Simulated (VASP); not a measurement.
# YSb in VASP: single point with PBE

Aim: the single point of YSb with PBE.

Program: VASP 6.6.1. These are calculated values, not measurements. Logs are shortened: lines on timing, memory, paths and dates and some standing lists are left out, and cuts for length are marked.

## Step 1: The cell of the first run

The cell holds a slab with vacuum, 8 atoms: a = 4.377 Å, b = 4.377 Å, c = 26.285 Å, α = 90.00°, β = 90.00°, γ = 90.00°.

## Step 2: Single point, PBE

INCAR reads:

```
PREC     = Accurate       # precision mode
ENCUT    = 400            # plane-wave cutoff, eV
EDIFF    = 1E-6           # SCF threshold, eV
ISMEAR   = 0              # smearing method
SIGMA    = 0.05           # smearing width, eV
LREAL    = F              # projectors in reciprocal space
LASPH    = T              # aspherical terms in the spheres
NELM     = 120            # most SCF steps
ALGO     = Normal         # electronic algorithm
ISIF     = 2              # what is computed and relaxed
LWAVE    = F              # write WAVECAR
LCHARG   = F              # write CHGCAR
LDIPOL   = T            
IDIPOL   = 3            
DIPOL    = 0.5 0.5 0.500
GGA      = PE             # functional
NBANDS   = 42             # bands
GGA_COMPAT= F            
NELMDL   = -8
```

KPOINTS reads:

```
Automatic mesh
0
Gamma
  6 6 1
```

POSCAR reads:

```
YSb
1.0
    4.3769909800      0.0000000000      0.0000000000
    0.0000000000      4.3769909800      0.0000000000
    0.0000000000      0.0000000000     26.2849998251
Y Sb
4 4
Direct
    0.0000000000      0.0000000000      0.3233783548
    0.5000000000      0.5000000000      0.4411261217
    0.0000000000      0.0000000000      0.5602377706
    0.5000000000      0.5000000000      0.6722853898
    0.5000000000      0.5000000000      0.3233783548
    0.0000000000      0.0000000000      0.4411261217
    0.5000000000      0.5000000000      0.5579565129
    0.0000000000      0.0000000000      0.6817731164
```

Potentials or basis: VASP PAW PBE potentials, release 64 (Y_sv, Sb).

Launch:

```console
> cat potpaw_PBE.64/Y_sv/POTCAR potpaw_PBE.64/Sb/POTCAR > POTCAR
> mpirun -np 1 vasp_std > vasp.out
```

OUTCAR:

```text
PREC = Accurate
   ENCUT = 400
   EDIFF = 1E-6
   ISMEAR = 0
   LREAL = F
   LASPH = T
   NELM = 120
   ISIF = 2
   GGA = PE
   NELMDL = -8

 ion  position               nearest neighbor table
   1  0.000  0.000  0.323-   5 3.10   5 3.10   5 3.10   5 3.10   6 3.10
   2  0.500  0.500  0.441-   7 3.07   6 3.10   6 3.10   6 3.10   6 3.10   5 3.10
   3  0.000  0.000  0.560-   7 3.10   7 3.10   7 3.10   7 3.10   6 3.13   8 3.19   4 4.27   4 4.27
                             4 4.27   4 4.27
   4  0.500  0.500  0.672-   7 3.01   8 3.11   8 3.11   8 3.11   8 3.11   3 4.27   3 4.27   3 4.27
                             3 4.27
   5  0.500  0.500  0.323-   1 3.10   1 3.10   1 3.10   1 3.10   2 3.10
   6  0.000  0.000  0.441-   2 3.10   2 3.10   2 3.10   2 3.10   1 3.10   3 3.13
   7  0.500  0.500  0.558-   4 3.01   2 3.07   3 3.10   3 3.10   3 3.10   3 3.10
   8  0.000  0.000  0.682-   4 3.11   4 3.11   4 3.11   4 3.11   3 3.19

  LATTYP: Found a simple tetragonal cell.
 ALAT       =     4.3769909800
 C/A-ratio  =     6.0052670762

  Lattice vectors:

 A1 = (   4.3769909800,   0.0000000000,   0.0000000000)
 A2 = (   0.0000000000,   4.3769909800,   0.0000000000)
 A3 = (   0.0000000000,   0.0000000000,  26.2849998251)

Analysis of symmetry for initial positions (statically):
=====================================================================
 Subroutine PRICEL returns:
 Original cell was already a primitive cell.

 Routine SETGRP: Setting up the symmetry group for a
 simple tetragonal supercell.

 Subroutine GETGRP returns: Found  8 space group operations
 (whereof  8 operations were pure point group operations)
 out of a pool of 16 trial point group operations.

The static configuration has the point symmetry C_4v.

Analysis of symmetry for dynamics (positions and initial velocities):
=====================================================================
 Subroutine PRICEL returns:
 Original cell was already a primitive cell.

 Routine SETGRP: Setting up the symmetry group for a
 simple tetragonal supercell.

 Subroutine GETGRP returns: Found  8 space group operations
 (whereof  8 operations were pure point group operations)
 out of a pool of 16 trial point group operations.

The dynamic configuration has the point symmetry C_4v.

 Subroutine INISYM returns: Found  8 space group operations
 (whereof  8 operations are pure point group operations),
 and found     1 'primitive' translations

----------------------------------------------------------------------------------------

                                     Primitive cell

  volume of cell :     503.5693

  direct lattice vectors                    reciprocal lattice vectors
     4.376990980  0.000000000  0.000000000     0.228467457  0.000000000  0.000000000
     0.000000000  4.376990980  0.000000000     0.000000000  0.228467457  0.000000000
     0.000000000  0.000000000 26.284999825     0.000000000  0.000000000  0.038044512

  length of vectors
     4.376990980  4.376990980 26.284999825     0.228467457  0.228467457  0.038044512

  position of ions in fractional coordinates (direct lattice)
     0.000000000  0.000000000  0.323378355
     0.500000000  0.500000000  0.441126122
     0.000000000  0.000000000  0.560237771
     0.500000000  0.500000000  0.672285390
     0.500000000  0.500000000  0.323378355
     0.000000000  0.000000000  0.441126122
     0.500000000  0.500000000  0.557956513
     0.000000000  0.000000000  0.681773116

  ion indices of the primitive-cell ions
   primitive index   ion index
                 1           1
                 2           2
                 3           3
                 4           4
                 5           5
                 6           6
                 7           7
                 8           8

----------------------------------------------------------------------------------------

 KPOINTS: Automatic mesh

Automatic generation of k-mesh.
 Grid dimensions read from file:
 generate k-points for:    6    6    1

 Generating k-lattice:

  Cartesian coordinates                     Fractional coordinates (reciprocal lattice)
     0.038077910  0.000000000  0.000000000     0.166666667  0.000000000  0.000000000
     0.000000000  0.038077910  0.000000000     0.000000000  0.166666667  0.000000000
     0.000000000  0.000000000  0.038044512     0.000000000  0.000000000  1.000000000

  Length of vectors
     0.038077910  0.038077910  0.038044512

  Shift w.r.t. Gamma in fractional coordinates (k-lattice)
     0.000000000  0.000000000  0.000000000

 Subroutine IBZKPT returns following result:
 ===========================================

 Found     10 irreducible k-points:

 Following reciprocal coordinates:
            Coordinates               Weight
  0.000000  0.000000  0.000000      1.000000
  0.166667  0.000000  0.000000      4.000000
  0.333333  0.000000  0.000000      4.000000
  0.500000  0.000000  0.000000      2.000000
  0.166667  0.166667  0.000000      4.000000
  0.333333  0.166667  0.000000      8.000000
  0.500000  0.166667  0.000000      4.000000
  0.333333  0.333333  0.000000      4.000000
  0.500000  0.333333  0.000000      4.000000
  0.500000  0.500000  0.000000      1.000000
   k-points           NKPTS =     10   k-points in BZ     NKDIM =     10   number of bands    NBANDS=     42
   number of dos      NEDOS =    301   number of ions     NIONS =      8
   total plane-waves  NPLWV = 162000
   dimension x,y,z NGX =    30 NGY =   30 NGZ =  180
   dimension x,y,z NGXF=    60 NGYF=   60 NGZF=  360
   ions per type =               4   4
   NGX,Y,Z   is equivalent  to a cutoff of  11.39, 11.39, 11.38 a.u.
   NGXF,Y,Z  is equivalent  to a cutoff of  22.79, 22.79, 22.77 a.u.
 SYSTEM =  unknown system
   PREC   = accura    normal or accurate (medium, high low for compatibility)
   ISTART =      0    job   : 0-new  1-cont  2-samecut
   ICHARG =      2    charge: 1-file 2-atom 10-const
   ISPIN  =      1    spin polarized calculation?
   LNONCOLLINEAR =      F non collinear calculations
   LSORBIT =      F    spin-orbit coupling
   LASPH  =      T    aspherical Exc in radial PAW
   ENCUT  =  400.0 eV  29.40 Ry    5.42 a.u.   7.14  7.14 42.86*2*pi/ulx,y,z
   NELM   =    120;   NELMIN=  2; NELMDL= -8     # of ELM steps
   EDIFF  = 0.1E-05   stopping-criterion for ELM
   LREAL  =      F    real-space projection
   EDIFFG = 0.1E-04   stopping-criterion for IOM
   NSW    =      0    number of steps for IOM
   IBRION =     -1    ionic relax: 0-MD 1-quasi-New 2-CG
   NFREE  =      0    steps in history (QN), initial steepest desc. (CG)
   ISIF   =      2    stress and relaxation
   ISYM   =      2    0-nonsym 1-usesym 2-fastsym
   POTIM  = 0.5000    time-step for ionic-motion
   TEBEG  =    0.0;   TEEND  =   0.0 temperature during run
   PSTRESS=    0.0 pullay stress
   NELECT =      64.0000    total number of electrons
   NUPDOWN=      -1.0000    fix difference up-down
   EMIN   =  10.00;   EMAX   =-10.00  energy-range for DOS
   EFERMI =   0.00;   METHOD = LEGACY
   ISMEAR =     0;   SIGMA  =   0.05  broadening in eV -4-tet -1-fermi 0-gaus
   EFERMI_NEDOS =   21; number of points for ismear=-14 and -15
   IALGO  =     38    algorithm
   IMIX   =      4    mixing-type and parameters
     AMIX     =   0.40;   BMIX     =  1.00
     AMIX_MAG =   1.60;   BMIX_MAG =  1.00
  volume/ion in A,a.u.               =      62.95       424.78
  Fermi-wavevector in a.u.,A,eV,Ry     =   0.823092  1.555418  9.217682  0.677480
  Thomas-Fermi vector in A             =   1.934542
   LORBIT       =      0    0 simple, 1 ext, 2 COOP (PROOUT), +10 PAW based schemes
   GGA     = PE    functional components
   LHFCALC =     F    Hartree Fock is set to
   AEXX    =    0.0000 exact exchange contribution
   IVDW    =     0    specifies the selected vdW correction
   LEPSILON=     F    determine dielectric tensor
   LRPA    =     F    only Hartree local field effects (RPA)
 non-spin polarized calculation
 Gauss-broadening in eV      SIGMA  =   0.05
  energy-cutoff  :      400.00
  volume of cell :      503.57
 maximum number of plane-waves:      9220
 NGX is ok and might be reduce to    30
   NGX = 15   NGY = 15   NGZ = 85

 dipolmoment           0.000000      0.000000     -0.090448 electrons x Angstroem

 number of electron      63.9999997 magnetization

 dipolmoment           0.000000      0.000000      0.040252 electrons x Angstroem

 Free energy of the ion-electron system (eV)
  ---------------------------------------------------
  ext. energy  EPLUGINS =         0.00000000
  ---------------------------------------------------
  free energy    TOTEN  =       -50.31952065 eV

  energy without entropy =      -50.31596659  energy(sigma->0) =      -50.31774362

 E-fermi :   0.4276     XC(G=0):  -5.1288

 val. band max:        0.4180089316   @ k =   0.5000   0.5000   0.0000
 cond. band min:       0.4300208987   @ k =   0.0000   0.0000   0.0000
 fundamental gap:      0.0120119672
 Fermi energy:         0.4276457005

 k-point     1 :       0.0000    0.0000    0.0000
  band No.  band energies     occupation
      1     -42.8405      2.00000
      2     -42.6835      2.00000
      3     -42.5473      2.00000
      4     -42.4609      2.00000
      5     -22.9284      2.00000
      6     -22.7735      2.00000
[... 34 lines left out ...]
     41       2.2913      0.00000
     42       2.5945      0.00000

 k-point     2 :       0.1667    0.0000    0.0000
  band No.  band energies     occupation
      1     -42.8402      2.00000
      2     -42.6832      2.00000
      3     -42.5469      2.00000
      4     -42.4605      2.00000
      5     -22.9275      2.00000
      6     -22.7729      2.00000
[... 349 lines left out ...]
     41       3.5307      0.00000
     42       3.5850      0.00000

 k-point    10 :       0.5000    0.5000    0.0000
  band No.  band energies     occupation
      1     -42.8372      2.00000
      2     -42.6802      2.00000
      3     -42.5439      2.00000
      4     -42.4575      2.00000
      5     -22.9207      2.00000
      6     -22.7779      2.00000
[... 34 lines left out ...]
     41       3.0810      0.00000
     42       3.1236      0.00000

------------------------ aborting loop because EDIFF is reached ----------------------------------------

 vacuum level on the upper side and lower side of the slab       (xc-potential included)         0.044        -0.320

  FORCE on cell =-STRESS in cart. coord.  units (eV):
  Direction    XX          YY          ZZ          XY          YZ          ZX
  --------------------------------------------------------------------------------------
  -------------------------------------------------------------------------------------
  Total       -2.0872813     -2.0872813     -0.2463577      0.0000000      0.0000000      0.0000000
  in kB       -6.6409816     -6.6409816     -0.7838219      0.0000000      0.0000000      0.0000000
  external PRESSURE =      -4.6885950 kB  Pullay stress =       0.0000000 kB

 VOLUME and BASIS-vectors are now :
 -----------------------------------------------------------------------------
  energy-cutoff  :      400.00
  volume of cell :      503.57
      direct lattice vectors                 reciprocal lattice vectors
     4.376990980  0.000000000  0.000000000     0.228467457  0.000000000  0.000000000
     0.000000000  4.376990980  0.000000000     0.000000000  0.228467457  0.000000000
     0.000000000  0.000000000 26.284999825     0.000000000  0.000000000  0.038044512

 POSITION                                       TOTAL-FORCE (eV/Angst)
 -----------------------------------------------------------------------------------
      0.00000      0.00000      8.50000         0.000000     -0.000000      0.631915
      2.18850      2.18850     11.59500         0.000000     -0.000000      0.001397
      0.00000      0.00000     14.72585         0.000000     -0.000000     -0.005844
      2.18850      2.18850     17.67102         0.000000      0.000000     -0.007991
      2.18850      2.18850      8.50000         0.000000     -0.000000     -0.563880
      0.00000      0.00000     11.59500         0.000000     -0.000000     -0.076903
      2.18850      2.18850     14.66589         0.000000      0.000000      0.016676
      0.00000      0.00000     17.92041         0.000000     -0.000000      0.004630
 -----------------------------------------------------------------------------------
    total drift:                                0.000000      0.000000     -0.000158

  FREE ENERGIE OF THE ION-ELECTRON SYSTEM (eV)
  ---------------------------------------------------
  free  energy   TOTEN  =       -50.3195206497 eV

  energy  without entropy=      -50.3159665930  energy(sigma->0) =      -50.31774362

 vacuum level on the upper side and lower side of the slab         4.342         3.971
```

Run time: 11 min. Hardware: 1 thread of Intel Xeon (Emerald Rapids), shared host; peak memory 0.47 GiB.

Results:

```yaml
Free_energy: -50.3195 eV
Largest_force: 0.632 eV/Å
Band_gap_on_the_k_mesh: zero (bands 32 and 33 overlap by 0.01 eV)
```

Forces on the atoms (eV/Å):
```
Y    0.000  0.000  0.632
Y    0.000  0.000  0.001
Y    0.000  0.000 -0.006
Y    0.000  0.000 -0.008
Sb   0.000  0.000 -0.564
Sb   0.000  0.000 -0.077
Sb   0.000  0.000  0.017
Sb   0.000  0.000  0.005
```

Caveat: spin-orbit coupling is left out, which moves the levels of the heavy elements.
